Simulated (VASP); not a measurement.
# BP in VASP: single point with PBE+D3(BJ)

Aim: the single point of BP with PBE+D3(BJ).

Program: VASP 6.6.1. These are calculated values, not measurements. Logs are shortened: lines on timing, memory, paths and dates and some standing lists are left out, and cuts for length are marked.

### Step 1. The cell of the first run

The cell holds a slab with vacuum, 4 atoms: a = 3.206 Å, b = 3.206 Å, c = 32.600 Å, α = 90.00°, β = 90.00°, γ = 120.00°.

### Step 2. Single point, PBE+D3(BJ)

File INCAR:

```
ALGO = Normal
DIPOL = 0.5 0.5 0.500
EDIFF = 1E-6
ENCUT = 420
GGA = PE
GGA_COMPAT = F
IDIPOL = 3
ISIF = 2
ISMEAR = 0
IVDW = 12
LASPH = T
LCHARG = F
LDIPOL = T
LREAL = F
LWAVE = F
NBANDS = 16
NELM = 120
NELMDL = -8
PREC = Accurate
SIGMA = 0.02
```

File KPOINTS:

```
k-points
0
Gamma
  12 12 1
```

File POSCAR:

```
BP
1.0
    3.2058210684      0.0000000000      0.0000000000
   -1.6029105342      2.7763224852      0.0000000000
    0.0000000000      0.0000000000     32.6000000000
B P
2 2
Direct
    0.3333333334      0.6666666667      0.4440233136
    0.8333333333      0.6666666667      0.5559766864
    0.6666923352      0.3333846704      0.4441331316
    0.1666923352      0.3333846704      0.5558668684
```

Potentials or basis: VASP PAW PBE potentials, release 64 (B, P).

The run is started by

```sh
cat potpaw_PBE.64/B/POTCAR potpaw_PBE.64/P/POTCAR > POTCAR
mpirun -np 1 vasp_std > vasp.out
```

OUTCAR:

```text
EDIFF = 1E-6
   ENCUT = 420
   GGA = PE
   ISIF = 2
   ISMEAR = 0
   IVDW = 12
   LASPH = T
   LREAL = F
   NELM = 120
   NELMDL = -8
   PREC = Accurate
 IVDW          = 12

 ion  position               nearest neighbor table
   1  0.333  0.667  0.444-   3 1.85   3 1.85   3 1.85
   2  0.833  0.667  0.556-   4 1.85   4 1.85   4 1.85
   3  0.667  0.333  0.444-   1 1.85   1 1.85   1 1.85
   4  0.167  0.333  0.556-   2 1.85   2 1.85   2 1.85

  LATTYP: Found a hexagonal cell.
 ALAT       =     3.2058210684
 C/A-ratio  =    10.1690017329

  Lattice vectors:

 A1 = (   3.2058210684,   0.0000000000,   0.0000000000)
 A2 = (  -1.6029105342,   2.7763224852,   0.0000000000)
 A3 = (   0.0000000000,   0.0000000000,  32.6000000000)

Analysis of symmetry for initial positions (statically):
=====================================================================
 Subroutine PRICEL returns:
 Original cell was already a primitive cell.

 Routine SETGRP: Setting up the symmetry group for a
 hexagonal supercell.

 Subroutine GETGRP returns: Found  4 space group operations
 (whereof  2 operations were pure point group operations)
 out of a pool of 24 trial point group operations.

The static configuration has the point symmetry C_1h.
 The point group associated with its full space group is C_2v.

Analysis of symmetry for dynamics (positions and initial velocities):
=====================================================================
 Subroutine PRICEL returns:
 Original cell was already a primitive cell.

 Routine SETGRP: Setting up the symmetry group for a
 hexagonal supercell.

 Subroutine GETGRP returns: Found  4 space group operations
 (whereof  2 operations were pure point group operations)
 out of a pool of 24 trial point group operations.

The dynamic configuration has the point symmetry C_1h.
 The point group associated with its full space group is C_2v.

 Subroutine INISYM returns: Found  4 space group operations
 (whereof  2 operations are pure point group operations),
 and found     1 'primitive' translations

----------------------------------------------------------------------------------------

                                     Primitive cell

  volume of cell :     290.1528

  direct lattice vectors                    reciprocal lattice vectors
     3.205821068  0.000000000  0.000000000     0.311932568  0.180094352  0.000000000
    -1.602910534  2.776322485  0.000000000     0.000000000  0.360188705  0.000000000
     0.000000000  0.000000000 32.600000000     0.000000000  0.000000000  0.030674847

  length of vectors
     3.205821068  3.205821068 32.600000000     0.360188705  0.360188705  0.030674847

  position of ions in fractional coordinates (direct lattice)
     0.333333333  0.666666667  0.444023314
     0.833333333  0.666666667  0.555976686
     0.666692335  0.333384670  0.444133132
     0.166692335  0.333384670  0.555866868

  ion indices of the primitive-cell ions
   primitive index   ion index
                 1           1
                 2           2
                 3           3
                 4           4

----------------------------------------------------------------------------------------

 KPOINTS: k-points

Automatic generation of k-mesh.
 Grid dimensions read from file:
 generate k-points for:   12   12    1

 Generating k-lattice:

  Cartesian coordinates                     Fractional coordinates (reciprocal lattice)
     0.025994381  0.015007863  0.000000000     0.083333333  0.000000000  0.000000000
     0.000000000  0.030015725  0.000000000     0.000000000  0.083333333  0.000000000
     0.000000000  0.000000000  0.030674847     0.000000000  0.000000000  1.000000000

  Length of vectors
     0.030015725  0.030015725  0.030674847

  Shift w.r.t. Gamma in fractional coordinates (k-lattice)
     0.000000000  0.000000000  0.000000000

 Subroutine IBZKPT returns following result:
 ===========================================

 Found     43 irreducible k-points:

 Following reciprocal coordinates:
            Coordinates               Weight
  0.000000  0.000000  0.000000      1.000000
  0.083333 -0.000000  0.000000      4.000000
  0.000000  0.083333  0.000000      2.000000
  0.166667 -0.000000  0.000000      4.000000
  0.000000  0.166667  0.000000      2.000000
  0.250000 -0.000000  0.000000      4.000000
[... 16 lines left out ...]
 -0.083333  0.416667  0.000000      4.000000
 -0.416667  0.333333  0.000000      4.000000
 [... further k-points ...]
   k-points           NKPTS =     43   k-points in BZ     NKDIM =     43   number of bands    NBANDS=     16
   number of dos      NEDOS =    301   number of ions     NIONS =      4
   total plane-waves  NPLWV = 129024
   dimension x,y,z NGX =    24 NGY =   24 NGZ =  224
   dimension x,y,z NGXF=    48 NGYF=   48 NGZF=  448
   ions per type =               2   2
   NGX,Y,Z   is equivalent  to a cutoff of  12.45, 12.45, 11.42 a.u.
   NGXF,Y,Z  is equivalent  to a cutoff of  24.89, 24.89, 22.85 a.u.
 SYSTEM =  unknown system
   PREC   = accura    normal or accurate (medium, high low for compatibility)
   ISTART =      0    job   : 0-new  1-cont  2-samecut
   ICHARG =      2    charge: 1-file 2-atom 10-const
   ISPIN  =      1    spin polarized calculation?
   LNONCOLLINEAR =      F non collinear calculations
   LSORBIT =      F    spin-orbit coupling
   LASPH  =      T    aspherical Exc in radial PAW
   ENCUT  =  420.0 eV  30.87 Ry    5.56 a.u.   5.36  5.36 54.48*2*pi/ulx,y,z
   NELM   =    120;   NELMIN=  2; NELMDL= -8     # of ELM steps
   EDIFF  = 0.1E-05   stopping-criterion for ELM
   LREAL  =      F    real-space projection
   EDIFFG = 0.1E-04   stopping-criterion for IOM
   NSW    =      0    number of steps for IOM
   IBRION =     -1    ionic relax: 0-MD 1-quasi-New 2-CG
   NFREE  =      0    steps in history (QN), initial steepest desc. (CG)
   ISIF   =      2    stress and relaxation
   ISYM   =      2    0-nonsym 1-usesym 2-fastsym
   POTIM  = 0.5000    time-step for ionic-motion
   TEBEG  =    0.0;   TEEND  =   0.0 temperature during run
   PSTRESS=    0.0 pullay stress
   NELECT =      16.0000    total number of electrons
   NUPDOWN=      -1.0000    fix difference up-down
   EMIN   =  10.00;   EMAX   =-10.00  energy-range for DOS
   EFERMI =   0.00;   METHOD = LEGACY
   ISMEAR =     0;   SIGMA  =   0.02  broadening in eV -4-tet -1-fermi 0-gaus
   EFERMI_NEDOS =   21; number of points for ismear=-14 and -15
   IALGO  =     38    algorithm
   IMIX   =      4    mixing-type and parameters
     AMIX     =   0.40;   BMIX     =  1.00
     AMIX_MAG =   1.60;   BMIX_MAG =  1.00
  volume/ion in A,a.u.               =      72.54       489.51
  Fermi-wavevector in a.u.,A,eV,Ry     =   0.623121  1.177528  5.282871  0.388280
  Thomas-Fermi vector in A             =   1.683217
   LORBIT       =      0    0 simple, 1 ext, 2 COOP (PROOUT), +10 PAW based schemes
   GGA     = PE    functional components
   LHFCALC =     F    Hartree Fock is set to
   AEXX    =    0.0000 exact exchange contribution
   IVDW    =    12    specifies the selected vdW correction
   LEPSILON=     F    determine dielectric tensor
   LRPA    =     F    only Hartree local field effects (RPA)
 non-spin polarized calculation
 Gauss-broadening in eV      SIGMA  =   0.02
  energy-cutoff  :      420.00
  volume of cell :      290.15
 maximum number of plane-waves:      5761
 NGX is ok and might be reduce to    24
   NGX = 11   NGY = 11   NGZ =109

 dipolmoment           0.000000      0.000000      0.000000 electrons x Angstroem

 number of electron      15.9999998 magnetization

 dipolmoment           0.000000      0.000000     -0.000000 electrons x Angstroem

 Free energy of the ion-electron system (eV)
  ---------------------------------------------------
  ext. energy  EPLUGINS =         0.00000000
  ---------------------------------------------------
  free energy    TOTEN  =       -24.30932130 eV

  energy without entropy =      -24.30932130  energy(sigma->0) =      -24.30932130

 E-fermi :  -3.0178     XC(G=0):  -2.3724

 val. band max:       -3.1467921282   @ k =   0.3333   0.3333   0.0000
 cond. band min:      -2.3604429207   @ k =   0.3333   0.3333   0.0000
 fundamental gap:      0.7863492074
 Fermi energy:        -3.0178131373

 k-point     1 :       0.0000    0.0000    0.0000
  band No.  band energies     occupation
      1     -16.9900      2.00000
      2     -16.7836      2.00000
      3      -7.9474      2.00000
      4      -6.7007      2.00000
      5      -4.8448      2.00000
      6      -4.8233      2.00000
[... 8 lines left out ...]
     15       1.9615      0.00000
     16       2.2142      0.00000

 k-point     2 :       0.0833   -0.0000    0.0000
  band No.  band energies     occupation
      1     -16.8833      2.00000
      2     -16.6781      2.00000
      3      -7.8300      2.00000
      4      -6.5895      2.00000
      5      -5.3815      2.00000
      6      -5.3227      2.00000
[... 8 lines left out ...]
     15       2.1025      0.00000
     16       2.3690      0.00000

 k-point     3 :       0.0000    0.0833    0.0000
  band No.  band energies     occupation
      1     -16.8834      2.00000
      2     -16.6780      2.00000
      3      -7.8306      2.00000
      4      -6.5885      2.00000
      5      -5.3710      2.00000
      6      -5.3305      2.00000
[... 8 lines left out ...]
     15       2.1015      0.00000
     16       2.3702      0.00000
[... 362 lines left out ...]
 k-point    23 :      -0.0833    0.4167    0.0000
  band No.  band energies     occupation
      1     -14.9065      2.00000
      2     -14.7242      2.00000
      3     -10.3445      2.00000
      4     -10.2059      2.00000
      5      -7.0596      2.00000
      6      -6.9713      2.00000
[... 8 lines left out ...]
     15       4.7925      0.00000
     16       5.0491      0.00000

 k-point    24 :      -0.4167    0.3333    0.0000
  band No.  band energies     occupation
      1     -14.8945      2.00000
      2     -14.7363      2.00000
      3     -10.3395      2.00000
      4     -10.2128      2.00000
      5      -7.0475      2.00000
      6      -6.9847      2.00000
[... 8 lines left out ...]
     15       4.7974      0.00000
     16       5.0327      0.00000

 [... further k-points ...]

------------------------ aborting loop because EDIFF is reached ----------------------------------------

 vacuum level on the upper side and lower side of the slab       (xc-potential included)        -0.007        -0.007

 Edisp (eV)   -0.70562

 E8    (eV) :    -0.2669

  FORCE on cell =-STRESS in cart. coord.  units (eV):
  Direction    XX          YY          ZZ          XY          YZ          ZX
  --------------------------------------------------------------------------------------
  -------------------------------------------------------------------------------------
  Total      -0.24054    -0.39929    -0.02255     0.00000     0.00000     0.00000
  in kB      -1.32825    -2.20481    -0.12451     0.00000     0.00000     0.00000
  external pressure =       -1.22 kB  Pullay stress =        0.00 kB

 VOLUME and BASIS-vectors are now :
 -----------------------------------------------------------------------------
  energy-cutoff  :      420.00
  volume of cell :      290.15
      direct lattice vectors                 reciprocal lattice vectors
     3.205821068  0.000000000  0.000000000     0.311932568  0.180094352  0.000000000
    -1.602910534  2.776322485  0.000000000     0.000000000  0.360188705  0.000000000
     0.000000000  0.000000000 32.600000000     0.000000000  0.000000000  0.030674847

 POSITION                                       TOTAL-FORCE (eV/Angst)
 -----------------------------------------------------------------------------------
      0.00000      1.85088     14.47516         0.000000     -0.000362      0.004251
      1.60291      1.85088     18.12484         0.000000     -0.000362     -0.004251
      1.60291      0.92558     14.47874        -0.000000      0.000362     -0.000229
     -0.00000      0.92558     18.12126        -0.000000      0.000362      0.000229
 -----------------------------------------------------------------------------------
    total drift:                               -0.000000     -0.000018     -0.000000

  FREE ENERGIE OF THE ION-ELECTRON SYSTEM (eV)
  ---------------------------------------------------
  free  energy   TOTEN  =       -25.0149407964 eV

  energy  without entropy=      -25.0149407964  energy(sigma->0) =      -25.01494080

 vacuum level on the upper side and lower side of the slab         1.976         1.976
```

Wall time 6.6 min (1 thread of Intel Xeon 8481C, shared host); peak memory 0.41 GiB.

What came out:

| Quantity | Value |
| --- | --- |
| Free energy | -25.0149 eV |
| Largest force | 0.004 eV/Å |
| Band gap on the k mesh | 0.79 eV |
| Dispersion energy per atom | -0.176 eV |

Forces in eV/Å, atoms in the order of the input:
```
B    0.000  0.000  0.004
B    0.000  0.000 -0.004
P    0.000  0.000  0.000
P    0.000  0.000  0.000
```

Levels at points of the mesh, in eV from the valence-band top:
```csv
k point,band 4,band 5,band 6,band 7,band 8,band 9,band 10,band 11,band 12,band 13
"(0.00, 0.00, 0.00)",-3.55,-1.70,-1.68,-1.66,-1.64,3.78,4.51,4.59,4.63,4.67
"(0.50, 0.00, 0.00)",-8.36,-3.66,-3.66,-1.19,-1.19,1.54,1.54,2.84,2.84,8.02
"(0.00, 0.50, 0.00)",-8.28,-3.70,-3.62,-1.63,-0.54,0.96,1.88,2.73,2.97,7.57
```

Caveat: semilocal functionals underestimate gaps, and a narrow one can read as zero.
